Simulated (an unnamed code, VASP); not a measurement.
One calculation of HfH3, two programs

The input POSCAR:

```
HfH3
1.0
   -1.5362500000      1.4918500000      3.0323100000
    1.5263500000     -1.4972300000      3.0300400000
    1.5469200000      1.5078900000     -3.0350200000
Hf H
1 3
Direct
    0.0230400000      0.0166500000      0.0139900000
    0.8191000000      0.2168100000      0.5353800000
    0.3079200000      0.7110900000      0.5817300000
    0.5008700000      0.4713600000      0.9859600000
```

The input INCAR.step1:

```
PREC = Accurate
ENCUT = 520
ISMEAR = 1
SIGMA = 0.1
LREAL = F
LASPH = T
NELM = 60
NBANDS = 14
GGA = PE
ALGO = Normal
EDIFF = 1E-4
LWAVE = T
LCHARG = F
```

File INCAR.step2:

```
PREC = Accurate
ENCUT = 520
EDIFF = 1E-6
ISMEAR = 1
SIGMA = 0.1
LREAL = F
LASPH = T
NELM = 60
ALGO = Normal
ISIF = 2
LWAVE = F
LCHARG = F
METAGGA = R2SCAN
LMIXTAU = T
NBANDS = 14
ISTART = 1
```

Contents of KPOINTS:

```
regular mesh
0
Gamma
  6 6 7
```

Input for the unnamed code:

```yaml
crystal:
  lattice:
    - [-1.53625, 1.49185, 3.03231]
    - [1.52635, -1.49723, 3.03004]
    - [1.54692, 1.50789, -3.03502]
  atoms:
    - { symbol: Hf, position: [0.02304, 0.01665, 0.01399] }
    - { symbol: H, position: [0.8191, 0.21681, 0.53538] }
    - { symbol: H, position: [0.30792, 0.71109, 0.58173] }
    - { symbol: H, position: [0.50087, 0.47136, 0.98596] }
basis:
  ecutwfc: 650.0
  xc_grid: 2
kpoints:
  mp_grid:
    grid: [6, 6, 7]
hamiltonian:
  xc: r2scan
scf:
  convergence:
    dr2_threshold: 1.0e-09
  occupations:
    method: cold
output:
  forces: true
  stress: true
```

Alike in both runs: task single point; functional r2SCAN; k mesh 6 × 6 × 7; no spin polarisation.

|  | VASP | unnamed code |
| --- | --- | --- |
| version | VASP 6.6.1 | unnamed code |
| potentials or method | VASP PAW PBE potentials, release 64 (Hf_pv, H), cutoff 520 eV | plane waves, PAW |
| occupations | methfessel-paxton of order 1, width 0.1 eV | cold |
| valence electrons in the cell | 13 | 29 |

```csv
,VASP,unnamed code,unnamed code less VASP
pressure (GPa),2.7,3.9,+1.19
"traceless stress, the component that is largest in VASP (GPa)",5.10,5.09,-0.009
rms of the force components (eV/Å),0.544,0.545,+0.0007
```

VASP's potentials were made for PBE, not for r2SCAN. Atom by atom the forces differ by 0.005 eV/Å (rms over components). VASP's potentials hold 13 valence electrons a cell and the unnamed code's 29, so a difference there can come from the potentials and not from the codes. The unnamed code's warnings: stress scf threshold loose.

The k mesh is coarse, so the values compare programs but aren't converged. Spin-orbit coupling is off throughout.
